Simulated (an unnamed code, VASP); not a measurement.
# One calculation of SnO, two programs

```
Sn O
1.0
     2.68469   -2.68563    0.00000
     2.68469    2.68563    0.00000
     0.00000    0.00000    9.46960
Sn O
4 4
Direct
  0.00007 0.99993 0.00064
  0.99993 0.00007 0.50064
  0.49993 0.50007 0.25637
  0.50007 0.49993 0.75637
  0.99989 0.50013 0.37849
  0.00011 0.49987 0.87849
  0.49987 0.00011 0.37849
  0.50013 0.99989 0.87849
```

Alike in both runs: task relaxation of cell and atoms; functional PBEsol; k mesh 10 × 10 × 4; occupations gaussian, width 0.1 eV; no spin polarisation.

|  | VASP | unnamed code |
| --- | --- | --- |
| version | VASP 6.6.1 | unnamed code |
| potentials or method | VASP PAW PBE potentials, release 64 (Sn_d, O) | scalar-relativistic, plane waves, PAW |
| plane-wave cutoff (eV) | 600 | 420 |
| valence electrons in the cell | 80 | 80 |

```csv
,VASP,unnamed code,unnamed code less VASP
"gap on the k mesh at the Fermi level, each at its own relaxed structure (eV)",none,none,-
relaxed volume (Å³/atom),17.12,17.18,+0.059
relaxed length of the cell vector where the two differ most in proportion (Å),9.468,9.495,+0.0267
```

VASP's potentials were made for PBE, not for PBEsol. A gap of «none» marks a metal or a gap that the smearing closes.

Run times:

|  | VASP | unnamed code |
| --- | --- | --- |
| wall time | not given | 62 s |
| run on | 4 cores (one MPI rank each) | 4 threads |
| processor | virtual AMD Turin | Intel Xeon Platinum 8488C (Sapphire Rapids) |
| launch command | `mpirun -np 4 vasp_std > vasp.out` | `dft run input.yaml --threads 4 --pin off --max-ram 10240MiB --backend cpu --events-out ev --progress --plain --runs-dir out` |

Each time is that of a single run on a shared host, so it is rough. The unnamed code's time covers its whole relaxation, of 5 steps. The unnamed code was a development build. These times show the scale of the cost.
